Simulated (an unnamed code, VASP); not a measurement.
**Two plane-wave programs on Sc2GeSe**

```
Sc Ge Se
1.0
     3.89412    0.00000    0.00000
     0.00000    3.89412    0.00000
     0.00000    0.00000    5.48183
Sc Ge Se
2 1 1
Direct
  0.50000 0.50000 0.00000
  0.00000 0.00000 0.50000
  0.50000 0.50000 0.50000
  0.00000 0.00000 0.00000
```

Change from the starting cell: the structure that the rattled cell fell into.

Alike in both runs: functional PBE; k mesh 12 × 12 × 8; occupations gaussian, width 0.1 eV; no spin polarisation.

The unnamed code relaxed the structure, and its values are those at the end. VASP's run is a single point on that final structure, the one shown.

|  | VASP | unnamed code |
| --- | --- | --- |
| version | VASP 6.6.1 | unnamed code |
| potentials or method | VASP PAW PBE potentials, release 64 (Sc_sv, Ge_d, Se) | scalar-relativistic, plane waves, PAW |
| plane-wave cutoff (eV) | 520 | 420 |
| valence electrons in the cell | 42 | 52 |

```csv
,VASP,unnamed code,unnamed code less VASP
gap on the k mesh at the Fermi level (eV),none,none,-
pressure (GPa),0.2,0.0,-0.16
```

A gap of «none» marks a metal or a gap that the smearing closes. With one functional, cell and mesh, what is left measures potentials, basis and numerics. VASP's potentials hold 42 valence electrons a cell and the unnamed code's 52, so a difference there can come from the potentials and not from the codes.

Time and hardware:

- unnamed code: 88 s of wall time on 1 thread of an Arm Neoverse V1, started by `dft run input.yaml --threads 1 --pin off --max-ram 2560MiB --backend cpu --events-out ev --progress --plain --runs-dir out`.

Each time is that of a single run on a shared host, so it is rough. The unnamed code's time covers its whole relaxation, of 4 steps. The unnamed code was a development build. These times show the scale of the cost.
